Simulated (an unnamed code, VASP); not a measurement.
One calculation of Sc, two programs

File INCAR:

```
SYSTEM = Sc
PREC = Accurate
ENCUT = 520
EDIFF = 1E-6
ISMEAR = -1
SIGMA = 0.1
LREAL = .FALSE.
LASPH = .TRUE.
NELM = 60
ALGO = Normal
ISIF = 2
LWAVE = .FALSE.
LCHARG = .FALSE.
GGA = RP
NBANDS = 30
```

KPOINTS

```
Automatic mesh
0
G
  12 12 4
  0 0 0
```

POSCAR

```
Sc
1.0
    3.4669417623      0.0000000000      0.0000000000
   -1.7334708811      3.0024596396      0.0000000000
    0.0000000000      0.0000000000     11.0785010004
Sc
4
Direct
    1.0000000000      1.0000000000      0.0000000000
    1.0000000000      1.0000000000      0.5000000000
    0.3333333333      0.6666666667      0.2500000000
    0.6666666667      0.3333333333      0.7500000000
```

Input for the unnamed code:

```yaml
crystal:
  lattice:
    - [3.4669417623, 0.0, 0.0]
    - [-1.7334708811, 3.0024596396, 0.0]
    - [0.0, 0.0, 11.0785010004]
  atoms:
    - { symbol: Sc, position: [1.0, 1.0, 0.0] }
    - { symbol: Sc, position: [1.0, 1.0, 0.5] }
    - { symbol: Sc, position: [0.3333333333, 0.6666666667, 0.25] }
    - { symbol: Sc, position: [0.6666666667, 0.3333333333, 0.75] }
hamiltonian:
  xc: rpbe
  pseudopotentials:
    kind: paw
    paw:
      Sc: "pseudopotentials/Sc.paw"
basis:
  ecutwfc: 420
  fft_grid_basis: typed
kpoints:
  mp_grid: { grid: [12, 12, 4], shift: [0, 0, 0] }
magnetization:
  spin_polarized: false
scf:
  occupations: { method: fermi_dirac, width: 0.1 }
  lower_state_search: "off"
output:
  stress: true
```

Alike in both runs: task single point; functional RPBE; k mesh 12 × 12 × 4; occupations fermi-dirac, width 0.1 eV; no spin polarisation.

```csv
,VASP,unnamed code
version,VASP 6.6.1,unnamed code
potentials or method,"VASP PAW PBE potentials, release 64 (Sc_sv)","plane waves (420 eV) with PAW, scalar-relativistic"
plane-wave cutoff (eV),520,420
valence electrons in the cell,44,44
```

|  | VASP | unnamed code | unnamed code less VASP |
| --- | --- | --- | --- |
| pressure (GPa) | -4.6 | -4.6 | -0.01 |
| traceless stress, the component that is largest in VASP (GPa) | 0.05 | 0.05 | -0.002 |

VASP's potentials were made for PBE, not for RPBE.
